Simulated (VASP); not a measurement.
# Cr (Fd-3m) in VASP: a series of runs, part 2 of 2

VASP 6.6.1. The steps go on from the part before.

**4. Relaxation of cell and atoms, PBE, collinear spin, ferromagnetic start**

This run uses another cell than the first one, of 16.19 Å³/atom, 0.824 times its volume.

The input, INCAR:

```
ALGO = Normal
EDIFF = 1E-6
EDIFFG = -0.01
ENCUT = 600
GGA = PE
IBRION = 2
ISIF = 3
ISMEAR = -1
ISPIN = 2
LASPH = True
LCHARG = False
LMAXMIX = 4
LORBIT = 11
LREAL = False
LWAVE = False
MAGMOM = 1.5 1.5
NELM = 150
NSW = 80
PREC = Accurate
SIGMA = 0.05
```

The input, KPOINTS:

```
k-points
0
Gamma
  11 11 11
```

The input, POSCAR:

```
Cr
1.0
    0.0000000000      2.5297724266      2.5297724266
    2.5297724266      0.0000000000      2.5297724266
    2.5297724266      2.5297724266      0.0000000000
Cr
2
Direct
    0.1250000000      0.1250000000      0.1250000000
    0.8750000000      0.8750000000      0.8750000000
```

Potentials or basis: VASP PAW PBE potentials, release 64 (Cr_pv).

Started as:

```
> cat potpaw_PBE.64/Cr_pv/POTCAR > POTCAR
> mpirun -np 1 vasp_std > vasp.out
```

OUTCAR:

```text
EDIFF = 1E-6
   EDIFFG = -0.01
   ENCUT = 600
   GGA = PE
   IBRION = 2
   ISIF = 3
   ISMEAR = -1
   ISPIN = 2
   LASPH = True
   LORBIT = 11
   LREAL = False
   NELM = 150
   NSW = 80
   PREC = Accurate

 ion  position               nearest neighbor table
   1  0.125  0.125  0.125-   2 2.19   2 2.19   2 2.19   2 2.19
   2  0.875  0.875  0.875-   1 2.19   1 2.19   1 2.19   1 2.19

  LATTYP: Found a face centered cubic cell.
 ALAT       =     5.0595448532

  Lattice vectors:

 A1 = (   0.0000000000,   2.5297724266,   2.5297724266)
 A2 = (   2.5297724266,   0.0000000000,   2.5297724266)
 A3 = (   2.5297724266,   2.5297724266,   0.0000000000)

Analysis of symmetry for initial positions (statically):
=====================================================================
 Subroutine PRICEL returns:
 Original cell was already a primitive cell.

 Routine SETGRP: Setting up the symmetry group for a
 face centered cubic supercell.

[... 273 lines left out ...]
 cond. band min:       6.2601415230   @ k =  -0.3636   0.4545   0.0909
 fundamental gap:      0.0127374189
 Fermi energy:         6.2505702327

 spin component 1

 k-point     1 :       0.0000    0.0000    0.0000
  band No.  band energies     occupation
      1     -36.4053      1.00000
      2     -36.4053      1.00000
      3     -36.4053      1.00000
      4     -35.6083      1.00000
      5     -35.6083      1.00000
      6     -35.6083      1.00000
[... 493 lines left out ...]
     17       9.5362      0.00000
     18      14.2524      0.00000

 [... further k-points ...]

 spin component 2

 k-point     1 :       0.0000    0.0000    0.0000
  band No.  band energies     occupation
      1     -36.4053      1.00000
      2     -36.4053      1.00000
      3     -36.4053      1.00000
      4     -35.6083      1.00000
      5     -35.6083      1.00000
      6     -35.6083      1.00000
[... 524 lines left out ...]
  FREE ENERGIE OF THE ION-ELECTRON SYSTEM (eV)
  ---------------------------------------------------
  free  energy   TOTEN  =       -14.7353255826 eV

  energy  without entropy=      -14.7012144378  energy(sigma->0) =      -14.71827001

 reached required accuracy - stopping structural energy minimisation

 total charge

# of ion       s       p       d       tot
------------------------------------------
    1        0.481   6.185   4.461  11.127
    2        0.481   6.185   4.461  11.127
--------------------------------------------------
tot          0.963  12.371   8.921  22.255

 magnetization (x)

# of ion       s       p       d       tot
------------------------------------------
    1       -0.000   0.000  -0.000  -0.000
    2       -0.000   0.000  -0.000  -0.000
--------------------------------------------------
tot         -0.000   0.000  -0.000  -0.000
```

CONTCAR:

```text
Cr
   1.00000000000000
     0.0000000000000000    2.5493350540263515    2.5493350540263515
     2.5493350540263515   -0.0000000000000000    2.5493350540263515
     2.5493350540263515    2.5493350540263515    0.0000000000000000
  Cr
     2
Direct
     0.1250000000000000    0.1250000000000000    0.1250000000000000
     0.8750000000000000    0.8750000000000000    0.8750000000000000

  0.00000000E+00  0.00000000E+00  0.00000000E+00
  0.00000000E+00  0.00000000E+00  0.00000000E+00
```

Run time: 2.9 min. Hardware: 1 thread of Intel Xeon 6975P-C, shared host; peak memory 0.23 GiB.

What came out:

- Free energy: -14.7353 eV
- Relaxed volume: 16.57 Å³/atom
- Relaxed cell: a = 3.605 Å, b = 3.605 Å, c = 3.605 Å, α = 60.00°, β = 60.00°, γ = 60.00°
- Space group after relaxing (to 0.05 Å): Fd-3m (No. 227)
- Energy gained by relaxing: 2.9 meV/atom
- Ionic steps: 3
- Pressure after relaxing: 0.0 GPa
- Band gap on the k mesh: zero (filled and empty bands overlap)
- Net moment: 0.00 μB per cell
- Valence electrons inside the program's atomic spheres: Cr 11.13

Step by step:
| step | energy change (eV) | largest force (eV/Å) | pressure (GPa) | volume (Å³) |
| --- | --- | --- | --- | --- |
| 1 | 0.0000 | 0.0000 | 2.50 | 32.38 |
| 2 | -0.0039 | 0.0000 | -1.35 | 33.58 |
| 3 | -0.0058 | 0.0000 | 0.01 | 33.14 |

Final structure:
```cif
data_structure
_symmetry_space_group_name_H-M 'P 1'
_symmetry_Int_Tables_number 1
_cell_length_a 3.6053
_cell_length_b 3.6053
_cell_length_c 3.6053
_cell_angle_alpha 60.000
_cell_angle_beta 60.000
_cell_angle_gamma 60.000
_cell_volume 33.14
loop_
_atom_site_label
_atom_site_type_symbol
_atom_site_fract_x
_atom_site_fract_y
_atom_site_fract_z
_atom_site_occupancy
Cr1 Cr 0.12500 0.12500 0.12500 1
Cr2 Cr 0.87500 0.87500 0.87500 1
```

Levels at points of the mesh, in eV from the Fermi level:
Spin up:
```csv
k point,band 10,band 11,band 12,band 13,band 14,band 15
"(0.00, 0.00, 0.00)",-1.05,-1.05,-1.05,1.07,1.07,1.07
```
Spin down:
```tsv
k point	band 9	band 10	band 11	band 12	band 13	band 14	band 15	band 16
(0.00, 0.00, 0.00)	-1.52	-1.05	-1.05	-1.05	1.07	1.07	1.07	3.12
```

Caveat: the starting moments collapsed, and a magnetic state may lie lower.

**5. Single point, PBE**

This run uses another cell than the first one, of 16.58 Å³/atom, 0.844 times its volume.

The input, INCAR:

```
SYSTEM = Cr
ALGO = Normal
EDIFF = 1E-6
ENCUT = 520
GGA = PE
ISIF = 2
ISMEAR = -1
LASPH = .TRUE.
LCHARG = .FALSE.
LREAL = .FALSE.
LWAVE = .FALSE.
NBANDS = 19
NELM = 80
PREC = Accurate
SIGMA = 0.1
```

The input, KPOINTS:

```
k-points
0
G
  11 11 11
  0 0 0
```

The input, POSCAR:

```
Cr
1.0
    0.0000000000      2.5499082060      2.5499082060
    2.5499082060      0.0000000000      2.5499082060
    2.5499082060      2.5499082060      0.0000000000
Cr
2
Direct
    0.1250000000      0.1250000000      0.1250000000
    0.8750000000      0.8750000000      0.8750000000
```

Potentials or basis: VASP PAW PBE potentials, release 64 (Cr_pv).

Started as:

```
> cat potpaw_PBE.64/Cr_pv/POTCAR > POTCAR
> mpirun -np 1 vasp_std > vasp.out
```

OUTCAR:

```text
SYSTEM = Cr
   EDIFF = 1E-6
   ENCUT = 520
   GGA = PE
   ISIF = 2
   ISMEAR = -1
   LASPH = .TRUE.
   LREAL = .FALSE.
   NELM = 80
   PREC = Accurate

 ion  position               nearest neighbor table
   1  0.125  0.125  0.125-   2 2.21   2 2.21   2 2.21   2 2.21
   2  0.875  0.875  0.875-   1 2.21   1 2.21   1 2.21   1 2.21

  LATTYP: Found a face centered cubic cell.
 ALAT       =     5.0998164120

  Lattice vectors:

 A1 = (   0.0000000000,   2.5499082060,   2.5499082060)
 A2 = (   2.5499082060,   0.0000000000,   2.5499082060)
 A3 = (   2.5499082060,   2.5499082060,   0.0000000000)

Analysis of symmetry for initial positions (statically):
=====================================================================
 Subroutine PRICEL returns:
 Original cell was already a primitive cell.

 Routine SETGRP: Setting up the symmetry group for a
 face centered cubic supercell.

 Subroutine GETGRP returns: Found 48 space group operations
 (whereof 12 operations were pure point group operations)
 out of a pool of 48 trial point group operations.

The static configuration has the point symmetry D_3d.
 The point group associated with its full space group is O_h .

Analysis of symmetry for dynamics (positions and initial velocities):
=====================================================================
 Subroutine PRICEL returns:
 Original cell was already a primitive cell.

 Routine SETGRP: Setting up the symmetry group for a
 face centered cubic supercell.

 Subroutine GETGRP returns: Found 48 space group operations
 (whereof 12 operations were pure point group operations)
 out of a pool of 48 trial point group operations.

The dynamic configuration has the point symmetry D_3d.
 The point group associated with its full space group is O_h .

 Subroutine INISYM returns: Found 48 space group operations
 (whereof 12 operations are pure point group operations),
 and found     1 'primitive' translations

----------------------------------------------------------------------------------------

                                     Primitive cell

  volume of cell :      33.1592

  direct lattice vectors                    reciprocal lattice vectors
     0.000000000  2.549908206  2.549908206    -0.196085490  0.196085490  0.196085490
     2.549908206  0.000000000  2.549908206     0.196085490 -0.196085490  0.196085490
     2.549908206  2.549908206  0.000000000     0.196085490  0.196085490 -0.196085490

  length of vectors
     3.606114768  3.606114768  3.606114768     0.339630031  0.339630031  0.339630031

  position of ions in fractional coordinates (direct lattice)
     0.125000000  0.125000000  0.125000000
     0.875000000  0.875000000  0.875000000

  ion indices of the primitive-cell ions
   primitive index   ion index
                 1           1
                 2           2

----------------------------------------------------------------------------------------

 KPOINTS: k-points

Automatic generation of k-mesh.
 Grid dimensions read from file:
 generate k-points for:   11   11   11

 Generating k-lattice:

  Cartesian coordinates                     Fractional coordinates (reciprocal lattice)
    -0.017825954  0.017825954  0.017825954     0.090909091  0.000000000  0.000000000
     0.017825954 -0.017825954  0.017825954     0.000000000  0.090909091  0.000000000
     0.017825954  0.017825954 -0.017825954     0.000000000  0.000000000  0.090909091

  Length of vectors
     0.030875457  0.030875457  0.030875457

  Shift w.r.t. Gamma in fractional coordinates (k-lattice)
     0.000000000  0.000000000  0.000000000

 Subroutine IBZKPT returns following result:
 ===========================================

 Found     56 irreducible k-points:

 Following reciprocal coordinates:
            Coordinates               Weight
  0.000000  0.000000  0.000000      1.000000
  0.090909  0.000000  0.000000      8.000000
  0.181818  0.000000  0.000000      8.000000
  0.272727  0.000000  0.000000      8.000000
  0.363636  0.000000  0.000000      8.000000
  0.454545  0.000000  0.000000      8.000000
[... 16 lines left out ...]
 -0.272727  0.181818  0.000000     24.000000
 -0.181818  0.181818  0.000000     12.000000
 [... further k-points ...]
   k-points           NKPTS =     56   k-points in BZ     NKDIM =     56   number of bands    NBANDS=     19
   number of dos      NEDOS =    301   number of ions     NIONS =      2
   total plane-waves  NPLWV =  21952
   dimension x,y,z NGX =    28 NGY =   28 NGZ =   28
   dimension x,y,z NGXF=    56 NGYF=   56 NGZF=   56
   ions per type =               2
   NGX,Y,Z   is equivalent  to a cutoff of  12.91, 12.91, 12.91 a.u.
   NGXF,Y,Z  is equivalent  to a cutoff of  25.82, 25.82, 25.82 a.u.
 SYSTEM =  Cr
   PREC   = accura    normal or accurate (medium, high low for compatibility)
   ISTART =      0    job   : 0-new  1-cont  2-samecut
   ICHARG =      2    charge: 1-file 2-atom 10-const
   ISPIN  =      1    spin polarized calculation?
   LNONCOLLINEAR =      F non collinear calculations
   LSORBIT =      F    spin-orbit coupling
   LASPH  =      T    aspherical Exc in radial PAW
   ENCUT  =  520.0 eV  38.22 Ry    6.18 a.u.   6.70  6.70  6.70*2*pi/ulx,y,z
   NELM   =     80;   NELMIN=  2; NELMDL= -5     # of ELM steps
   EDIFF  = 0.1E-05   stopping-criterion for ELM
   LREAL  =      F    real-space projection
   EDIFFG = 0.1E-04   stopping-criterion for IOM
   NSW    =      0    number of steps for IOM
   IBRION =     -1    ionic relax: 0-MD 1-quasi-New 2-CG
   NFREE  =      0    steps in history (QN), initial steepest desc. (CG)
   ISIF   =      2    stress and relaxation
   ISYM   =      2    0-nonsym 1-usesym 2-fastsym
   POTIM  = 0.5000    time-step for ionic-motion
   TEBEG  =    0.0;   TEEND  =   0.0 temperature during run
   PSTRESS=    0.0 pullay stress
   NELECT =      24.0000    total number of electrons
   NUPDOWN=      -1.0000    fix difference up-down
   EMIN   =  10.00;   EMAX   =-10.00  energy-range for DOS
   EFERMI =   0.00;   METHOD = LEGACY
   ISMEAR =    -1;   SIGMA  =   0.10  broadening in eV -4-tet -1-fermi 0-gaus
   EFERMI_NEDOS =   21; number of points for ismear=-14 and -15
   IALGO  =     38    algorithm
   IMIX   =      4    mixing-type and parameters
     AMIX     =   0.40;   BMIX     =  1.00
     AMIX_MAG =   1.60;   BMIX_MAG =  1.00
  volume/ion in A,a.u.               =      16.58       111.88
  Fermi-wavevector in a.u.,A,eV,Ry     =   1.469865  2.777642 29.395418  2.160502
  Thomas-Fermi vector in A             =   2.585191
   LORBIT       =      0    0 simple, 1 ext, 2 COOP (PROOUT), +10 PAW based schemes
   GGA     = PE    functional components
   LHFCALC =     F    Hartree Fock is set to
   AEXX    =    0.0000 exact exchange contribution
   IVDW    =     0    specifies the selected vdW correction
   LEPSILON=     F    determine dielectric tensor
   LRPA    =     F    only Hartree local field effects (RPA)
 non-spin polarized calculation
  energy-cutoff  :      520.00
  volume of cell :       33.16
 maximum number of plane-waves:       911
   NGX = 13   NGY = 13   NGZ = 13

 number of electron      24.0000011 magnetization

 Free energy of the ion-electron system (eV)
  ---------------------------------------------------
  ext. energy  EPLUGINS =         0.00000000
  ---------------------------------------------------
  free energy    TOTEN  =       -14.78665468 eV

  energy without entropy =      -14.65125194  energy(sigma->0) =      -14.71895331

 E-fermi :   6.2387     XC(G=0): -11.3110

 val. band max:        6.2378905334   @ k =   0.3636   0.1818   0.0000
 cond. band min:       6.2402488088   @ k =  -0.3636   0.2727   0.0000
 fundamental gap:      0.0023582754
 Fermi energy:         6.2387058132

 k-point     1 :       0.0000    0.0000    0.0000
  band No.  band energies     occupation
      1     -36.4119      2.00000
      2     -36.4119      2.00000
      3     -36.4119      2.00000
      4     -35.6163      2.00000
      5     -35.6163      2.00000
      6     -35.6163      2.00000
[... 11 lines left out ...]
     18      14.6032      0.00000
     19      14.6042      0.00000
[... 485 lines left out ...]
 k-point    24 :      -0.1818    0.1818    0.0000
  band No.  band energies     occupation
      1     -36.5307      2.00000
      2     -36.4679      2.00000
      3     -36.3591      2.00000
      4     -35.6788      2.00000
      5     -35.5592      2.00000
      6     -35.5013      2.00000
[... 11 lines left out ...]
     18      14.2402      0.00000
     19      14.3921      0.00000

 [... further k-points ...]

------------------------ aborting loop because EDIFF is reached ----------------------------------------

  FORCE on cell =-STRESS in cart. coord.  units (eV):
  Direction    XX          YY          ZZ          XY          YZ          ZX
  --------------------------------------------------------------------------------------
  -------------------------------------------------------------------------------------
  Total        0.0487274      0.0487274      0.0487274      0.0000000      0.0000000     -0.0000000
  in kB        2.3543995      2.3543995      2.3543995      0.0000000      0.0000000     -0.0000000
  external PRESSURE =       2.3543995 kB  Pullay stress =       0.0000000 kB

 VOLUME and BASIS-vectors are now :
 -----------------------------------------------------------------------------
  energy-cutoff  :      520.00
  volume of cell :       33.16
      direct lattice vectors                 reciprocal lattice vectors
     0.000000000  2.549908206  2.549908206    -0.196085490  0.196085490  0.196085490
     2.549908206  0.000000000  2.549908206     0.196085490 -0.196085490  0.196085490
     2.549908206  2.549908206  0.000000000     0.196085490  0.196085490 -0.196085490

 POSITION                                       TOTAL-FORCE (eV/Angst)
 -----------------------------------------------------------------------------------
      0.63748      0.63748      0.63748         0.000000      0.000000      0.000000
      4.46234      4.46234      4.46234        -0.000000     -0.000000     -0.000000
 -----------------------------------------------------------------------------------
    total drift:                                0.000000     -0.000000     -0.000000

  FREE ENERGIE OF THE ION-ELECTRON SYSTEM (eV)
  ---------------------------------------------------
  free  energy   TOTEN  =       -14.7866546815 eV

  energy  without entropy=      -14.6512519435  energy(sigma->0) =      -14.71895331
```

OSZICAR:

```text
N       E                     dE             d eps       ncg     rms          rms(c)
DAV:   1     0.246859182960E+03    0.24686E+03   -0.14769E+04  2128   0.148E+03
DAV:   2    -0.786189336151E+01   -0.25472E+03   -0.24935E+03  2146   0.426E+02
DAV:   3    -0.156895364811E+02   -0.78276E+01   -0.76893E+01  2357   0.910E+01
DAV:   4    -0.158043324316E+02   -0.11480E+00   -0.11460E+00  2620   0.102E+01
DAV:   5    -0.158073236231E+02   -0.29912E-02   -0.29902E-02  2602   0.160E+00    0.105E+01
DAV:   6    -0.148381466724E+02    0.96918E+00   -0.70396E+00  2267   0.268E+01    0.209E+00
DAV:   7    -0.147893813748E+02    0.48765E-01   -0.29828E-01  2278   0.590E+00    0.141E+00
DAV:   8    -0.147866162844E+02    0.27651E-02   -0.12018E-02  2627   0.129E+00    0.143E-01
DAV:   9    -0.147866550401E+02   -0.38756E-04   -0.87754E-04  2772   0.318E-01    0.101E-01
DAV:  10    -0.147866458333E+02    0.92068E-05   -0.39376E-05  2750   0.494E-02    0.439E-02
DAV:  11    -0.147866543701E+02   -0.85368E-05   -0.27049E-06  2214   0.148E-02    0.128E-03
DAV:  12    -0.147866546815E+02   -0.31135E-06   -0.94262E-08  1376   0.270E-03
   1 F= -.14786655E+02 E0= -.14718953E+02  d E =-.135403E+00
```

stdout:

```text
POSCAR found type information on POSCAR Cr
 POSCAR found :  1 types and       2 ions
 scaLAPACK will be used
 LDA part: xc-table for (Slater+PW92), standard interpolation
 POSCAR, INCAR and KPOINTS ok, starting setup
 FFT: planning ... GRIDC
 FFT: planning ... GRID_SOFT
 FFT: planning ... GRID
 WAVECAR not read
 entering main loop
```

Wall time 26 s (1 thread of Intel Xeon Platinum 8259CL at 2.50GHz (Skylake/Cascade Lake), shared host); peak memory 0.17 GiB.

What came out:

- Free energy: -14.7867 eV
- Pressure: 0.2 GPa
- Band gap on the k mesh: zero (band 12 reaches 6.57 eV, above the bottom of band 13 at 5.96 eV)

Caveat: the run has no spin polarisation. Spin polarisation is off, so any magnetic state and its effect on volume and gap are missing.

**6. The runs side by side**

| task | spin | cell | cutoff (eV) | smearing | gap on the mesh (eV) | pressure (GPa) | moment (μB) |
| --- | --- | --- | --- | --- | --- | --- | --- |
| single point | collinear, antiferromagnetic start | a = 3.816 Å, angles 60.0°, 2 atoms | 520 | fermi-dirac 0.05 eV | none | 0.2 | 0.00 |
| relaxation of cell and atoms | collinear, antiferromagnetic start | relaxed from a = 3.578 Å, angles 60.0°, 2 atoms | 600 | fermi-dirac 0.05 eV | none | 0.0 | 0.00 |
| single point | off | a = 3.606 Å, angles 60.0°, 2 atoms | 520 | fermi-dirac 0.1 eV | none | 0.2 | - |

Alike in all rows: level PBE; potentials or basis VASP PAW PBE potentials, release 64 (Cr_pv); k mesh 11 × 11 × 11.

Caveats: the volume moved by over 15 % at a fixed basis, so the end points are rough (some runs).

Total energies depend on the potentials used, so only differences within one code and one set of settings carry meaning.
